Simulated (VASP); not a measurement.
# C (Fd-3m) in VASP: G0W0 quasiparticle levels with PBEsol

Aim: the G0W0 quasiparticle levels of C with PBEsol.

All numbers are computed with VASP 6.6.1; they aren't measurements. Logs are shortened: lines on timing, memory, paths and dates and some standing lists are left out, and cuts for length are marked.

### Step 1. The cell of the first run

Symmetry: Fd-3m, No. 227, cubic system. Conventional cell: a = 3.567 Å, b = 3.567 Å, c = 3.567 Å, α = 90.00°, β = 90.00°, γ = 90.00°. C (site symmetry -43m) has 4 C at 1.54 Å within 2.1 Å.

### Step 2. G0W0 quasiparticle levels, PBEsol

File POSCAR:

```
C
1.0
    0.0000000000      1.7833700000      1.7833700000
    1.7833700000      0.0000000000      1.7833700000
    1.7833700000      1.7833700000      0.0000000000
C
2
Direct
    0.0000000000      0.0000000000      0.0000000000
    0.2500000000      0.2500000000      0.2500000000
```

File INCAR.step1:

```
SYSTEM = C
ALGO = Normal
EDIFF = 1E-8
ENCUT = 500
GGA = PS
ISMEAR = 0
LASPH = .TRUE.
LCHARG = .FALSE.
LREAL = .FALSE.
LWAVE = .TRUE.
NELM = 80
PREC = Accurate
SIGMA = 0.01
```

File INCAR.step2:

```
SYSTEM = C
ALGO = Exact
EDIFF = 1E-8
ENCUT = 500
GGA = PS
ISMEAR = 0
ISTART = 1
LASPH = .TRUE.
LCHARG = .FALSE.
LOPTICS = .TRUE.
LREAL = .FALSE.
LWAVE = .TRUE.
NBANDS = 64
NELM = 1
PREC = Accurate
SIGMA = 0.01
```

File INCAR.step3:

```
SYSTEM = C
ALGO = EVGW0
EDIFF = 1E-8
ENCUT = 500
ENCUTGW = 100.0
GGA = PS
ISMEAR = 0
ISTART = 1
LASPH = .TRUE.
LCHARG = .FALSE.
LREAL = .FALSE.
LWAVE = .FALSE.
NBANDS = 64
NBANDSGW = 12
NELMGW = 1
NOMEGA = 48
PREC = Accurate
PRECFOCK = Fast
SIGMA = 0.01
```

File KPOINTS:

```
k-points
0
G
  6 6 6
  0 0 0
```

Potentials or basis: VASP PAW PBE potentials, release 64 (C_GW).

The run is started by

```bash
cat potpaw_PBE.64/C_GW/POTCAR > POTCAR
cp INCAR.step1 INCAR
mpirun -np 1 vasp_std > vasp.out
cp INCAR.step2 INCAR
mpirun -np 1 vasp_std > vasp.out
cp INCAR.step3 INCAR
mpirun -np 1 vasp_std > vasp.out
```

OUTCAR:

```text
SYSTEM = C
   EDIFF = 1E-8
   ENCUT = 500
   ENCUTGW = 100.0
   GGA = PS
   ISMEAR = 0
   ISTART = 1
   LASPH = .TRUE.
   LREAL = .FALSE.
   NELMGW = 1
   PREC = Accurate
   PRECFOCK = Fast

 ion  position               nearest neighbor table
   1  0.000  0.000  0.000-   2 1.54   2 1.54   2 1.54   2 1.54
   2  0.250  0.250  0.250-   1 1.54   1 1.54   1 1.54   1 1.54

  LATTYP: Found a face centered cubic cell.
 ALAT       =     3.5667400000

  Lattice vectors:

 A1 = (   0.0000000000,   1.7833700000,   1.7833700000)
 A2 = (   1.7833700000,   0.0000000000,   1.7833700000)
 A3 = (   1.7833700000,   1.7833700000,   0.0000000000)

Analysis of symmetry for initial positions (statically):
=====================================================================
 Subroutine PRICEL returns:
 Original cell was already a primitive cell.

 Routine SETGRP: Setting up the symmetry group for a
 face centered cubic supercell.

 Subroutine GETGRP returns: Found 48 space group operations
 (whereof 24 operations were pure point group operations)
 out of a pool of 48 trial point group operations.

The static configuration has the point symmetry T_d .
 The point group associated with its full space group is O_h .

Analysis of symmetry for dynamics (positions and initial velocities):
=====================================================================
 Subroutine PRICEL returns:
 Original cell was already a primitive cell.

 Routine SETGRP: Setting up the symmetry group for a
 face centered cubic supercell.

 Subroutine GETGRP returns: Found 48 space group operations
 (whereof 24 operations were pure point group operations)
 out of a pool of 48 trial point group operations.

The dynamic configuration has the point symmetry T_d .
 The point group associated with its full space group is O_h .

 Subroutine INISYM returns: Found 48 space group operations
 (whereof 24 operations are pure point group operations),
 and found     1 'primitive' translations

----------------------------------------------------------------------------------------

                                     Primitive cell

  volume of cell :      11.3437

  direct lattice vectors                    reciprocal lattice vectors
     0.000000000  1.783370000  1.783370000    -0.280368067  0.280368067  0.280368067
     1.783370000  0.000000000  1.783370000     0.280368067 -0.280368067  0.280368067
     1.783370000  1.783370000  0.000000000     0.280368067  0.280368067 -0.280368067

  length of vectors
     2.522066041  2.522066041  2.522066041     0.485611737  0.485611737  0.485611737

  position of ions in fractional coordinates (direct lattice)
     0.000000000  0.000000000  0.000000000
     0.250000000  0.250000000  0.250000000

  ion indices of the primitive-cell ions
   primitive index   ion index
                 1           1
                 2           2

----------------------------------------------------------------------------------------

 KPOINTS: k-points

Automatic generation of k-mesh.
 Grid dimensions read from file:
 generate k-points for:    6    6    6

 Generating k-lattice:

  Cartesian coordinates                     Fractional coordinates (reciprocal lattice)
    -0.046728011  0.046728011  0.046728011     0.166666667  0.000000000  0.000000000
     0.046728011 -0.046728011  0.046728011     0.000000000  0.166666667  0.000000000
     0.046728011  0.046728011 -0.046728011     0.000000000  0.000000000  0.166666667

  Length of vectors
     0.080935290  0.080935290  0.080935290

  Shift w.r.t. Gamma in fractional coordinates (k-lattice)
     0.000000000  0.000000000  0.000000000

 Subroutine IBZKPT returns following result:
 ===========================================

 Found     16 irreducible k-points:

 Following reciprocal coordinates:
            Coordinates               Weight
  0.000000  0.000000  0.000000      1.000000
  0.166667  0.000000  0.000000      8.000000
  0.333333  0.000000  0.000000      8.000000
  0.500000  0.000000  0.000000      4.000000
  0.166667  0.166667  0.000000      6.000000
  0.333333  0.166667  0.000000     24.000000
[... 8 lines left out ...]
 -0.333333  0.333333  0.166667     24.000000
 -0.333333  0.500000  0.166667     12.000000
   k-points           NKPTS =     16   k-points in BZ     NKDIM =    216   number of bands    NBANDS=     64
   number of dos      NEDOS =    301   number of ions     NIONS =      2
   total plane-waves  NPLWV =   5832
   dimension x,y,z NGX =    18 NGY =   18 NGZ =   18
   dimension x,y,z NGXF=    36 NGYF=   36 NGZF=   36
   ions per type =               2
   NGX,Y,Z   is equivalent  to a cutoff of  11.86, 11.86, 11.86 a.u.
   NGXF,Y,Z  is equivalent  to a cutoff of  23.73, 23.73, 23.73 a.u.
 SYSTEM =  C
   PREC   = accura    normal or accurate (medium, high low for compatibility)
   ISTART =      1    job   : 0-new  1-cont  2-samecut
   ICHARG =      0    charge: 1-file 2-atom 10-const
   ISPIN  =      1    spin polarized calculation?
   LNONCOLLINEAR =      F non collinear calculations
   LSORBIT =      F    spin-orbit coupling
   LASPH  =      T    aspherical Exc in radial PAW
   ENCUT  =  500.0 eV  36.75 Ry    6.06 a.u.   4.60  4.60  4.60*2*pi/ulx,y,z
   NELM   =     60;   NELMIN=  2; NELMDL=  0     # of ELM steps
   EDIFF  = 0.1E-07   stopping-criterion for ELM
   LREAL  =      F    real-space projection
   EDIFFG = 0.1E-06   stopping-criterion for IOM
   NSW    =      0    number of steps for IOM
   IBRION =     -1    ionic relax: 0-MD 1-quasi-New 2-CG
   NFREE  =      0    steps in history (QN), initial steepest desc. (CG)
   ISIF   =      0    stress and relaxation
   ISYM   =      3    0-nonsym 1-usesym 2-fastsym
   POTIM  = 0.5000    time-step for ionic-motion
   TEBEG  =    0.0;   TEEND  =   0.0 temperature during run
   PSTRESS=    0.0 pullay stress
   NELECT =       8.0000    total number of electrons
   NUPDOWN=      -1.0000    fix difference up-down
   EMIN   =  10.00;   EMAX   =-10.00  energy-range for DOS
   EFERMI =   0.00;   METHOD = LEGACY
   ISMEAR =     0;   SIGMA  =   0.01  broadening in eV -4-tet -1-fermi 0-gaus
   EFERMI_NEDOS =   21; number of points for ismear=-14 and -15
   IALGO  =     38    algorithm
   IMIX   =      4    mixing-type and parameters
     AMIX     =   0.40;   BMIX     =  1.00
     AMIX_MAG =   1.60;   BMIX_MAG =  1.00
  volume/ion in A,a.u.               =       5.67        38.28
  Fermi-wavevector in a.u.,A,eV,Ry     =   1.457203  2.753714 28.891161  2.123440
  Thomas-Fermi vector in A             =   2.574032
   LORBIT       =      0    0 simple, 1 ext, 2 COOP (PROOUT), +10 PAW based schemes
   GGA     = PS    functional components
   LHFCALC =     T    Hartree Fock is set to
   PRECFOCK=fast      Normal, Fast or Accurate (Low or Medium for compatibility)
   ENCUT4O =  -1.0   cutoff for four orbital integrals eV
   NKREDX  =     1    reduce k-point grid by
   NKREDY  =     1    reduce k-point grid by
   NKREDZ  =     1    reduce k-point grid by
   AEXX    =    1.0000 exact exchange contribution
   HFSCREEN=    0.0000 screening length (either q_TF or 0.3 A-1)
   HFSCREENC=   0.0000 screening length for correlation (either q_TF or 0.3 A-1)
   ENCUTFOCK=  -1.0 apply spherical cutoff to Coloumb kernel
   IVDW    =     0    specifies the selected vdW correction
   LEPSILON=     F    determine dielectric tensor
   LRPA    =     F    only Hartree local field effects (RPA)
   LRPAFORCE           =     F    calculate RPA forces
   ENCUTGW             = 100.0    cutoff for response function in eV
   ENCUTGWSOFT         =  80.0    soft cutoff for Coulomb kernel in GW response function in eV
   ENCUTLF             =  -1.0    cutoff for local field effects
   NELMGW              =     1    number of iterations in solving QP/BSE equation
   NELMHF              =     1    number of iterations in the inner HF iteration
   NKREDLFX            =     1    NKREDLFY  =   1   NKREDLFZ  =   1
 non-spin polarized calculation
 Gauss-broadening in eV      SIGMA  =   0.01
  energy-cutoff  :      500.00
  volume of cell :       11.34
 maximum number of plane-waves:       302
  NGX = 12; NGY = 12; NGZ = 12
   NGX =  9   NGY =  9   NGZ =  9
 maximum number of plane-waves:        30
 NGX is ok and might be reduce to    10

 QP shifts <psi_nk| G(iteration)W_0 |psi_nk>: iteration 1
 for sc-GW calculations column KS-energies equals QP-energies in previous step
 and V_xc(KS)=  KS-energies - (<T + V_ion + V_H > + <T+V_H+V_ion>^1  + <V_x>^1)

 k-point   1 :       0.0000    0.0000    0.0000
  band No.  KS-energies  QP-energies   sigma(KS)   V_xc(KS)     V^pw_x(r,r')   Z            occupation Imag(sigma)

      1     -11.7765     -13.1870     -16.6373     -14.7673     -25.3747       0.7543       2.0000       1.4493
      2       9.7430       9.4038     -17.1320     -16.7221     -19.1326       0.8276       2.0000       0.0807
      3       9.7430       9.4038     -17.1320     -16.7221     -19.1326       0.8276       2.0000       0.0807
      4       9.7430       9.4038     -17.1320     -16.7221     -19.1326       0.8276       2.0000       0.0807
      5      15.2853      16.5155     -14.0299     -15.5222      -9.3147       0.8244       0.0000      -0.0888
      6      15.2853      16.5155     -14.0299     -15.5222      -9.3147       0.8244       0.0000      -0.0888
      7      15.2853      16.5155     -14.0299     -15.5222      -9.3147       0.8244       0.0000      -0.0888
      8      23.1082      24.2362     -14.7780     -16.2297      -7.7178       0.7770       0.0000      -0.2242
      9      28.7047      29.2980     -11.5200     -12.2559      -4.3784       0.8062       0.0000      -0.3934
     10      36.2160      37.3487     -12.5716     -13.9418      -5.9041       0.8267       0.0000      -0.5607
     11      36.2160      37.3487     -12.5716     -13.9418      -5.9041       0.8267       0.0000      -0.5607
     12      36.9950      37.6987     -10.9921     -11.8367      -3.2836       0.8332       0.0000      -1.0313

 k-point   2 :       0.1667    0.0000    0.0000
  band No.  KS-energies  QP-energies   sigma(KS)   V_xc(KS)     V^pw_x(r,r')   Z            occupation Imag(sigma)

      1     -11.0081     -12.3816     -16.6329     -14.8180     -25.1803       0.7567       2.0000       1.3526
      2       5.9635       5.3160     -16.7917     -15.9953     -19.7246       0.8130       2.0000       0.1119
      3       8.7113       8.3062     -16.9958     -16.5053     -19.2183       0.8260       2.0000       0.0876
      4       8.7113       8.3062     -16.9958     -16.5053     -19.2183       0.8260       2.0000       0.0876
      5      16.6335      17.9400     -14.1294     -15.7242      -9.0817       0.8192       0.0000      -0.1010
      6      16.6335      17.9400     -14.1294     -15.7242      -9.0817       0.8192       0.0000      -0.1010
      7      17.0992      18.2914     -14.2637     -15.7199      -9.1876       0.8187       0.0000      -0.1048
      8      23.7074      24.9378     -14.4457     -16.0333      -7.2572       0.7750       0.0000      -0.2419
      9      29.7174      30.4710     -11.7660     -12.7086      -4.3574       0.7995       0.0000      -0.4455
     10      32.3825      33.2859     -11.7397     -12.8278      -5.1004       0.8303       0.0000      -0.4941
     11      32.3825      33.2859     -11.7397     -12.8278      -5.1004       0.8303       0.0000      -0.4941
     12      35.2915      35.9787     -11.2290     -12.0744      -3.5131       0.8128       0.0000      -0.8142
[... 196 lines left out ...]
      1      -4.1697      -5.3551     -17.2689     -15.6980     -23.9932       0.7546       2.0000       0.5429
      2      -2.0280      -3.0800     -16.4908     -15.1127     -22.0463       0.7634       2.0000       0.3385
      3       1.8760       0.9527     -16.6650     -15.4961     -20.8956       0.7899       2.0000       0.1817
      4       3.7570       2.9837     -16.4428     -15.4819     -19.9290       0.8048       2.0000       0.1359
      5      18.3906      19.4844     -12.9171     -14.2461      -7.4282       0.8230       0.0000      -0.1200
      6      19.7203      20.9585     -13.7687     -15.2992      -7.8297       0.8091       0.0000      -0.1435
      7      23.4663      24.9437     -14.2504     -16.1465      -7.1071       0.7792       0.0000      -0.2407
      8      23.6943      25.1627     -14.0473     -15.9300      -6.8636       0.7799       0.0000      -0.2496
      9      27.7034      28.8476     -12.7370     -14.1561      -5.9268       0.8063       0.0000      -0.3192
     10      33.0153      34.4658     -13.7690     -15.6367      -5.2217       0.7767       0.0000      -0.7304
     11      36.8809      37.9997     -12.3750     -13.7632      -4.5514       0.8059       0.0000      -0.8462
     12      40.5888      41.4520     -11.5851     -12.6403      -3.7376       0.8180       0.0000      -1.0801

 k-point  16 :      -0.3333    0.5000    0.1667
  band No.  KS-energies  QP-energies   sigma(KS)   V_xc(KS)     V^pw_x(r,r')   Z            occupation Imag(sigma)

      1      -2.4747      -3.6084     -17.2094     -15.7147     -23.3046       0.7584       2.0000       0.3980
      2      -2.4747      -3.6084     -17.2094     -15.7147     -23.3046       0.7584       2.0000       0.3980
      3       1.8540       0.9824     -16.2277     -15.1291     -20.2129       0.7934       2.0000       0.1696
      4       1.8540       0.9824     -16.2277     -15.1291     -20.2129       0.7934       2.0000       0.1696
      5      17.8349      18.8618     -13.0690     -14.3157      -7.6235       0.8237       0.0000      -0.1187
      6      17.8349      18.8618     -13.0690     -14.3157      -7.6235       0.8237       0.0000      -0.1187
      7      24.2209      25.7466     -14.2383     -16.2043      -6.9475       0.7760       0.0000      -0.2638
      8      24.2209      25.7466     -14.2383     -16.2043      -6.9475       0.7760       0.0000      -0.2638
      9      31.3045      32.7092     -13.6028     -15.3976      -5.4949       0.7826       0.0000      -0.5870
     10      31.3045      32.7092     -13.6028     -15.3976      -5.4949       0.7826       0.0000      -0.5870
     11      40.2363      41.3151     -12.2336     -13.5704      -4.2432       0.8070       0.0000      -1.0529
     12      40.2363      41.3151     -12.2336     -13.5704      -4.2432       0.8070       0.0000      -1.0529
```

Wall time 29 s (1 thread of Intel Xeon 6975P-C (Granite Rapids), shared host); peak memory 0.21 GiB.

Results:

| Quantity | Value |
| --- | --- |
| Quasiparticle gap | 5.22 eV |
| Least direct quasiparticle gap | 7.11 eV |
| Band gap of the starting levels on the mesh | 4.04 eV |
| Least direct gap of the starting levels on the mesh | 5.54 eV |

Caveat: the k points lie up to 0.51 Å⁻¹ apart; bands, screening cutoff and mesh are small and nothing is extrapolated, so the quasiparticle values aren't converged.
